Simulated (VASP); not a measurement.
A run of VASP 6.6.1:

INCAR

```
PREC = Accurate ; ENCUT = 600
EDIFF = 1E-6 ; ISMEAR = 0
SIGMA = 0.15 ; LREAL = F
LASPH = T ; NELM = 120
ALGO = Normal ; ISIF = 2
LWAVE = F ; LCHARG = F
GGA = PE ; NBANDS = 49
GGA_COMPAT = F
```

The input KPOINTS:

```
Automatic mesh
0
Gamma
  3 3 1
```

Contents of POSCAR:

```
GaSn3Te3N
1.0
    4.1877598587      0.0000000000      0.0000000000
   -2.0938799294      3.6267064226      0.0000000000
    0.0000000000      0.0000000000     15.8090134085
Ga Sn Te N
1 3 3 1
Direct
    0.3333333333      0.6666666667      0.4284778963
    0.6666666667      0.3333333333      0.9411014007
    0.6666666667      0.3333333333      0.6538605642
    0.6666666667      0.3333333333      0.1304695111
    0.3333333333      0.6666666667      0.2365978914
    0.3333333333      0.6666666667      0.7615357076
    0.0000000000      0.0000000000      0.5167555838
    0.0000000000      0.0000000000     -0.0437175450
```

Potentials or basis: VASP PAW PBE potentials, release 64 (Ga_d, Sn_d, Te, N).

The run is started by

```console
$ cat potpaw_PBE.64/Ga_d/POTCAR potpaw_PBE.64/Sn_d/POTCAR potpaw_PBE.64/Te/POTCAR potpaw_PBE.64/N/POTCAR > POTCAR
$ mpirun -np 1 vasp_std > vasp.out
```

Hardware: 1 thread of Intel Xeon 8481C (shared host).

Problem. How long does it take, and how much memory?

Solution. Wall time 100 s on 1 thread of Intel Xeon 8481C, on a shared host, peak memory 0.41 GiB. Counts: scf iterations 16, k points 3.
